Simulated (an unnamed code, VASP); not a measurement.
## CsPbBr3: VASP beside the unnamed code

```
CELL_PARAMETERS angstrom
5.87000 0.00000 0.00000
0.00000 5.87000 0.00000
0.00000 0.00000 5.87000
ATOMIC_POSITIONS crystal
Cs 0.50000 0.50000 0.50000
Pb 0.00000 0.00000 0.00000
Br 0.50000 0.00000 0.00000
Br 0.00000 0.50000 0.00000
Br 0.00000 0.00000 0.50000
```

Alike in both runs: task relaxation of cell and atoms; functional PBEsol; k mesh 6 × 6 × 6; no spin polarisation.

|  | VASP | unnamed code |
| --- | --- | --- |
| version | VASP 6.6.1 | unnamed code |
| potentials or method | VASP PAW PBE potentials, release 64 (Cs_sv, Pb_d, Br) | scalar-relativistic, plane waves, PAW |
| plane-wave cutoff (eV) | 600 | 420 |
| occupations | gaussian, width 0.01 eV | fixed |
| valence electrons in the cell | 44 | 44 |

The unnamed code gave:

```
gap on the k mesh at the Fermi level, each at its own relaxed structure (eV)  : 1.43
relaxed volume (Å³/atom)                                                      : 40.45
relaxed length of the cell vector where the two differ most in proportion (Å) : 5.870
```

Problem. What did VASP give for the same quantities?

Solution. gap on the k mesh at the Fermi level, each at its own relaxed structure (eV): 1.43; relaxed volume (Å³/atom): 40.50; relaxed length of the cell vector where the two differ most in proportion (Å): 5.872.

VASP's potentials were made for PBE, not for PBEsol.

Neither program's run includes spin-orbit coupling.

Time and hardware:

- unnamed code: 3 s of wall time on 4 threads of an Intel Xeon 6975P-C (Granite Rapids), started by `dft run input.yaml --threads 4 --pin off --max-ram 12288MiB --backend cpu --events-out ev --progress --plain --runs-dir out`.

Each time is that of a single run on a host shared with other jobs, which can slow it. The unnamed code's time covers its whole relaxation, of 2 steps. The unnamed code was a development build.
